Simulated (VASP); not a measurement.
# Si3BN3 (P4/mmm) in VASP: single point with PBE

Aim: the single point of Si3BN3 with PBE.

Program: VASP 6.6.1. These are calculated values, not measurements. Logs are shortened: lines on timing, memory, paths and dates and some standing lists are left out, and cuts for length are marked.

## 1. The cell of the first run

The structure is tetragonal, space group P4/mmm (No. 123). Conventional cell: a = 3.154 Å, b = 3.154 Å, c = 7.299 Å, α = 90.00°, β = 90.00°, γ = 90.00°. N (site symmetry 4mm) has 1 B at 1.20 Å within 1.6 Å. N (site symmetry 4/mmm) has 6 Si at 2.03 to 2.23 Å within 2.7 Å. Within 2.8 Å of Si (site symmetry 4mm) lie 5 N at 2.03 to 2.27 Å and 4 B at 2.76 Å. Within 3.2 Å of Si (site symmetry 4/mmm) lie 6 N at 2.23 to 2.45 Å and 12 Si at 3.01 to 3.15 Å. Within 1.6 Å of B (site symmetry 4/mmm) lie 2 N at 1.20 Å.

## 2. Single point, PBE

Input file INCAR:

```
SYSTEM = Si3BN3
PREC = Accurate
ENCUT = 600
EDIFF = 1E-6
ISMEAR = -1
SIGMA = 0.1
LREAL = .FALSE.
LASPH = .TRUE.
NELM = 120
ALGO = Normal
ISIF = 2
LWAVE = .FALSE.
LCHARG = .FALSE.
GGA = PE
NBANDS = 24
GGA_COMPAT = .FALSE.
```

Input file KPOINTS:

```
regular mesh
0
G
  6 6 3
  0 0 0
```

Input file POSCAR:

```
Si3BN3
1.0
    3.1542310000      0.0000000000      0.0000000000
    0.0000000000      3.1542310000      0.0000000000
    0.0000000000      0.0000000000      7.2991480000
N Si B
3 3 1
Direct
    0.0000000000      0.0000000000      0.3354000000
    0.0000000000      0.0000000000      0.6646000000
    0.5000000000      0.5000000000      0.0000000000
    0.5000000000      0.5000000000      0.2778000000
    0.5000000000      0.5000000000      0.7222000000
    0.0000000000      0.0000000000      0.0000000000
    0.0000000000      0.0000000000      0.5000000000
```

Potentials or basis: VASP PAW PBE potentials, release 64 (N, Si, B).

The run is started by

```bash
$ cat potpaw_PBE.64/N/POTCAR potpaw_PBE.64/Si/POTCAR potpaw_PBE.64/B/POTCAR > POTCAR
$ mpirun -np 1 vasp_std > vasp.out
```

OUTCAR:

```text
SYSTEM = Si3BN3
   PREC = Accurate
   ENCUT = 600
   EDIFF = 1E-6
   ISMEAR = -1
   LREAL = .FALSE.
   LASPH = .TRUE.
   NELM = 120
   ISIF = 2
   GGA = PE

 ion  position               nearest neighbor table
   1  0.000  0.000  0.335-   7 1.20   4 2.27   4 2.27   4 2.27   4 2.27   6 2.45
   2  0.000  0.000  0.665-   7 1.20   5 2.27   5 2.27   5 2.27   5 2.27   6 2.45
   3  0.500  0.500  0.000-   4 2.03   5 2.03   6 2.23   6 2.23   6 2.23   6 2.23
   4  0.500  0.500  0.278-   3 2.03   1 2.27   1 2.27   1 2.27   1 2.27   6 3.01   6 3.01   6 3.01
                             6 3.01
   5  0.500  0.500  0.722-   3 2.03   2 2.27   2 2.27   2 2.27   2 2.27   6 3.01   6 3.01   6 3.01
                             6 3.01
   6  0.000  0.000  0.000-   3 2.23   3 2.23   3 2.23   3 2.23   1 2.45   2 2.45   4 3.01   5 3.01
                             5 3.01   4 3.01   5 3.01   4 3.01   4 3.01   5 3.01
   7  0.000  0.000  0.500-   1 1.20   2 1.20

  LATTYP: Found a simple tetragonal cell.
 ALAT       =     3.1542310000
 C/A-ratio  =     2.3140816256

  Lattice vectors:

 A1 = (   3.1542310000,   0.0000000000,   0.0000000000)
 A2 = (   0.0000000000,   3.1542310000,   0.0000000000)
 A3 = (   0.0000000000,   0.0000000000,   7.2991480000)

Analysis of symmetry for initial positions (statically):
=====================================================================
 Subroutine PRICEL returns:
 Original cell was already a primitive cell.

 Routine SETGRP: Setting up the symmetry group for a
 simple tetragonal supercell.

 Subroutine GETGRP returns: Found 16 space group operations
 (whereof 16 operations were pure point group operations)
 out of a pool of 16 trial point group operations.

The static configuration has the point symmetry D_4h.

Analysis of symmetry for dynamics (positions and initial velocities):
=====================================================================
 Subroutine PRICEL returns:
 Original cell was already a primitive cell.

 Routine SETGRP: Setting up the symmetry group for a
 simple tetragonal supercell.

 Subroutine GETGRP returns: Found 16 space group operations
 (whereof 16 operations were pure point group operations)
 out of a pool of 16 trial point group operations.

The dynamic configuration has the point symmetry D_4h.

 Subroutine INISYM returns: Found 16 space group operations
 (whereof 16 operations are pure point group operations),
 and found     1 'primitive' translations

----------------------------------------------------------------------------------------

                                     Primitive cell

  volume of cell :      72.6205

  direct lattice vectors                    reciprocal lattice vectors
     3.154231000  0.000000000  0.000000000     0.317034485  0.000000000  0.000000000
     0.000000000  3.154231000  0.000000000     0.000000000  0.317034485  0.000000000
     0.000000000  0.000000000  7.299148000     0.000000000  0.000000000  0.137002291

  length of vectors
     3.154231000  3.154231000  7.299148000     0.317034485  0.317034485  0.137002291

  position of ions in fractional coordinates (direct lattice)
     0.000000000  0.000000000  0.335400000
     0.000000000  0.000000000  0.664600000
     0.500000000  0.500000000  0.000000000
     0.500000000  0.500000000  0.277800000
     0.500000000  0.500000000  0.722200000
     0.000000000  0.000000000  0.000000000
     0.000000000  0.000000000  0.500000000

  ion indices of the primitive-cell ions
   primitive index   ion index
                 1           1
                 2           2
                 3           3
                 4           4
                 5           5
                 6           6
                 7           7

----------------------------------------------------------------------------------------

 KPOINTS: regular mesh

Automatic generation of k-mesh.
 Grid dimensions read from file:
 generate k-points for:    6    6    3

 Generating k-lattice:

  Cartesian coordinates                     Fractional coordinates (reciprocal lattice)
     0.052839081  0.000000000  0.000000000     0.166666667  0.000000000  0.000000000
     0.000000000  0.052839081  0.000000000     0.000000000  0.166666667  0.000000000
     0.000000000  0.000000000  0.045667430     0.000000000  0.000000000  0.333333333

  Length of vectors
     0.052839081  0.052839081  0.045667430

  Shift w.r.t. Gamma in fractional coordinates (k-lattice)
     0.000000000  0.000000000  0.000000000

 Subroutine IBZKPT returns following result:
 ===========================================

 Found     20 irreducible k-points:

 Following reciprocal coordinates:
            Coordinates               Weight
  0.000000  0.000000  0.000000      1.000000
  0.166667  0.000000  0.000000      4.000000
  0.333333  0.000000  0.000000      4.000000
  0.500000  0.000000  0.000000      2.000000
  0.166667  0.166667  0.000000      4.000000
  0.333333  0.166667  0.000000      8.000000
[... 12 lines left out ...]
  0.500000  0.333333  0.333333      8.000000
  0.500000  0.500000  0.333333      2.000000
   k-points           NKPTS =     20   k-points in BZ     NKDIM =     20   number of bands    NBANDS=     24
   number of dos      NEDOS =    301   number of ions     NIONS =      7
   total plane-waves  NPLWV =  47040
   dimension x,y,z NGX =    28 NGY =   28 NGZ =   60
   dimension x,y,z NGXF=    56 NGYF=   56 NGZF=  120
   ions per type =               3   3   1
   NGX,Y,Z   is equivalent  to a cutoff of  14.76, 14.76, 13.67 a.u.
   NGXF,Y,Z  is equivalent  to a cutoff of  29.52, 29.52, 27.33 a.u.
 SYSTEM =  Si3BN3
   PREC   = accura    normal or accurate (medium, high low for compatibility)
   ISTART =      0    job   : 0-new  1-cont  2-samecut
   ICHARG =      2    charge: 1-file 2-atom 10-const
   ISPIN  =      1    spin polarized calculation?
   LNONCOLLINEAR =      F non collinear calculations
   LSORBIT =      F    spin-orbit coupling
   LASPH  =      T    aspherical Exc in radial PAW
   ENCUT  =  600.0 eV  44.10 Ry    6.64 a.u.   6.30  6.30 14.58*2*pi/ulx,y,z
   NELM   =    120;   NELMIN=  2; NELMDL= -5     # of ELM steps
   EDIFF  = 0.1E-05   stopping-criterion for ELM
   LREAL  =      F    real-space projection
   EDIFFG = 0.1E-04   stopping-criterion for IOM
   NSW    =      0    number of steps for IOM
   IBRION =     -1    ionic relax: 0-MD 1-quasi-New 2-CG
   NFREE  =      0    steps in history (QN), initial steepest desc. (CG)
   ISIF   =      2    stress and relaxation
   ISYM   =      2    0-nonsym 1-usesym 2-fastsym
   POTIM  = 0.5000    time-step for ionic-motion
   TEBEG  =    0.0;   TEEND  =   0.0 temperature during run
   PSTRESS=    0.0 pullay stress
   NELECT =      30.0000    total number of electrons
   NUPDOWN=      -1.0000    fix difference up-down
   EMIN   =  10.00;   EMAX   =-10.00  energy-range for DOS
   EFERMI =   0.00;   METHOD = LEGACY
   ISMEAR =    -1;   SIGMA  =   0.10  broadening in eV -4-tet -1-fermi 0-gaus
   EFERMI_NEDOS =   21; number of points for ismear=-14 and -15
   IALGO  =     38    algorithm
   IMIX   =      4    mixing-type and parameters
     AMIX     =   0.40;   BMIX     =  1.00
     AMIX_MAG =   1.60;   BMIX_MAG =  1.00
  volume/ion in A,a.u.               =      10.37        70.01
  Fermi-wavevector in a.u.,A,eV,Ry     =   1.219258  2.304063 20.226278  1.486589
  Thomas-Fermi vector in A             =   2.354516
   LORBIT       =      0    0 simple, 1 ext, 2 COOP (PROOUT), +10 PAW based schemes
   GGA     = PE    functional components
   LHFCALC =     F    Hartree Fock is set to
   AEXX    =    0.0000 exact exchange contribution
   IVDW    =     0    specifies the selected vdW correction
   LEPSILON=     F    determine dielectric tensor
   LRPA    =     F    only Hartree local field effects (RPA)
 non-spin polarized calculation
  energy-cutoff  :      600.00
  volume of cell :       72.62
 maximum number of plane-waves:      2456
 NGX is ok and might be reduce to    28

 number of electron      29.9999999 magnetization

 Free energy of the ion-electron system (eV)
  ---------------------------------------------------
  ext. energy  EPLUGINS =         0.00000000
  ---------------------------------------------------
  free energy    TOTEN  =       -40.65985189 eV

  energy without entropy =      -40.59395501  energy(sigma->0) =      -40.62690345

 E-fermi :   9.4607     XC(G=0): -11.3888

 val. band max:        9.3110851857   @ k =   0.5000   0.3333   0.0000
 cond. band min:       9.4660337337   @ k =   0.3333   0.3333   0.0000
 fundamental gap:      0.1549485481
 Fermi energy:         9.4606576185

 k-point     1 :       0.0000    0.0000    0.0000
  band No.  band energies     occupation
      1     -10.2584      2.00000
      2      -9.3866      2.00000
      3      -8.2797      2.00000
      4      -1.6350      2.00000
      5       0.1861      2.00000
      6       2.6271      2.00000
[... 16 lines left out ...]
     23      14.7099      0.00000
     24      15.2440      0.00000

 k-point     2 :       0.1667    0.0000    0.0000
  band No.  band energies     occupation
      1     -10.0487      2.00000
      2      -9.2413      2.00000
      3      -8.0894      2.00000
      4      -1.5063      2.00000
      5       0.0170      2.00000
      6       0.7914      2.00000
[... 16 lines left out ...]
     23      14.8541      0.00000
     24      15.3001      0.00000

 k-point     3 :       0.3333    0.0000    0.0000
  band No.  band energies     occupation
      1      -9.5526      2.00000
      2      -8.9208      2.00000
      3      -7.6575      2.00000
      4      -1.2697      2.00000
      5      -1.1338      2.00000
      6      -0.9180      2.00000
[... 16 lines left out ...]
     23      13.4088      0.00000
     24      15.2384      0.00000

 k-point     4 :       0.5000    0.0000    0.0000
  band No.  band energies     occupation
      1      -9.2457      2.00000
      2      -8.7417      2.00000
      3      -7.4119      2.00000
      4      -1.7524      2.00000
      5      -1.7383      2.00000
      6      -1.2001      2.00000
[... 16 lines left out ...]
     23      12.8628      0.00000
     24      14.3663      0.00000

 k-point     5 :       0.1667    0.1667    0.0000
  band No.  band energies     occupation
      1      -9.8506      2.00000
      2      -9.1053      2.00000
      3      -7.9032      2.00000
      4      -1.3537      2.00000
      5      -0.0773      2.00000
      6       0.6696      2.00000
[... 16 lines left out ...]
     23      14.7566      0.00000
     24      15.4911      0.00000

 k-point     6 :       0.3333    0.1667    0.0000
  band No.  band energies     occupation
      1      -9.3882      2.00000
      2      -8.8076      2.00000
      3      -7.4783      2.00000
      4      -1.0255      2.00000
      5      -0.8082      2.00000
      6      -0.7657      2.00000
[... 16 lines left out ...]
     23      14.9312      0.00000
     24      15.6484      0.00000
[... 271 lines left out ...]
 k-point    17 :       0.5000    0.1667    0.3333
  band No.  band energies     occupation
      1      -9.0972      2.00000
      2      -8.6575      2.00000
      3      -7.2268      2.00000
      4      -1.9446      2.00000
      5      -1.3716      2.00000
      6       0.1322      2.00000
[... 16 lines left out ...]
     23      13.8544      0.00000
     24      14.6700      0.00000

 k-point    18 :       0.3333    0.3333    0.3333
  band No.  band energies     occupation
      1      -8.9966      2.00000
      2      -8.5936      2.00000
      3      -7.0574      2.00000
      4      -0.9938      2.00000
      5      -0.3610      2.00000
      6       0.4320      2.00000
[... 16 lines left out ...]
     23      14.8140      0.00000
     24      15.5309      0.00000

 k-point    19 :       0.5000    0.3333    0.3333
  band No.  band energies     occupation
      1      -8.7973      2.00000
      2      -8.4423      2.00000
      3      -6.8195      2.00000
      4      -0.9942      2.00000
      5      -0.5025      2.00000
      6       0.6591      2.00000
[... 16 lines left out ...]
     23      15.1885      0.00000
     24      15.8073      0.00000

 k-point    20 :       0.5000    0.5000    0.3333
  band No.  band energies     occupation
      1      -8.6295      2.00000
      2      -8.3269      2.00000
      3      -6.5806      2.00000
      4      -0.1203      2.00000
      5      -0.1203      2.00000
      6       0.8346      2.00000
[... 16 lines left out ...]
     23      15.7080      0.00000
     24      15.7080      0.00000

------------------------ aborting loop because EDIFF is reached ----------------------------------------

  FORCE on cell =-STRESS in cart. coord.  units (eV):
  Direction    XX          YY          ZZ          XY          YZ          ZX
  --------------------------------------------------------------------------------------
  -------------------------------------------------------------------------------------
  Total        7.8991495      7.8991495     29.4887209      0.0000000      0.0000000      0.0000000
  in kB      174.2736602    174.2736602    650.5899591      0.0000000      0.0000000      0.0000000
  external PRESSURE =     333.0457598 kB  Pullay stress =       0.0000000 kB

 VOLUME and BASIS-vectors are now :
 -----------------------------------------------------------------------------
  energy-cutoff  :      600.00
  volume of cell :       72.62
      direct lattice vectors                 reciprocal lattice vectors
     3.154231000  0.000000000  0.000000000     0.317034485  0.000000000  0.000000000
     0.000000000  3.154231000  0.000000000     0.000000000  0.317034485  0.000000000
     0.000000000  0.000000000  7.299148000     0.000000000  0.000000000  0.137002291

 POSITION                                       TOTAL-FORCE (eV/Angst)
 -----------------------------------------------------------------------------------
      0.00000      0.00000      2.44813         0.000000      0.000000    -12.692138
      0.00000      0.00000      4.85101         0.000000      0.000000     12.692138
      1.57712      1.57712      0.00000         0.000000      0.000000     -0.000000
      1.57712      1.57712      2.02770        -0.000000     -0.000000      1.087837
      1.57712      1.57712      5.27144         0.000000     -0.000000     -1.087837
      0.00000      0.00000      0.00000         0.000000      0.000000     -0.000000
      0.00000      0.00000      3.64957         0.000000      0.000000     -0.000000
 -----------------------------------------------------------------------------------
    total drift:                               -0.000000      0.000000      0.000000

  FREE ENERGIE OF THE ION-ELECTRON SYSTEM (eV)
  ---------------------------------------------------
  free  energy   TOTEN  =       -40.6598518911 eV

  energy  without entropy=      -40.5939550137  energy(sigma->0) =      -40.62690345
```

It took 45 s on 1 thread of Intel Xeon (Emerald Rapids), shared host; peak memory 0.21 GiB.

What came out:

```yaml
Free_energy: -40.6599 eV
Pressure: 33.3 GPa
Largest_force: 12.692 eV/Å
Band_gap_on_the_k_mesh: zero (bands 15 and 16 overlap by 0.76 eV)
```

Forces in eV/Å, atoms in the order of the input:
```
N     0.000   0.000 -12.692
N     0.000   0.000  12.692
N     0.000   0.000   0.000
Si    0.000   0.000   1.088
Si    0.000   0.000  -1.088
Si    0.000   0.000   0.000
B     0.000   0.000   0.000
```

Caveat: the stress differs along the axes, from 17 to 65 GPa; forces of over 1 eV/Å act on the atoms, so gaps and moduli don't describe the material at rest.

The gap in the log of VASP goes by the Fermi energy; the results here count the filled bands.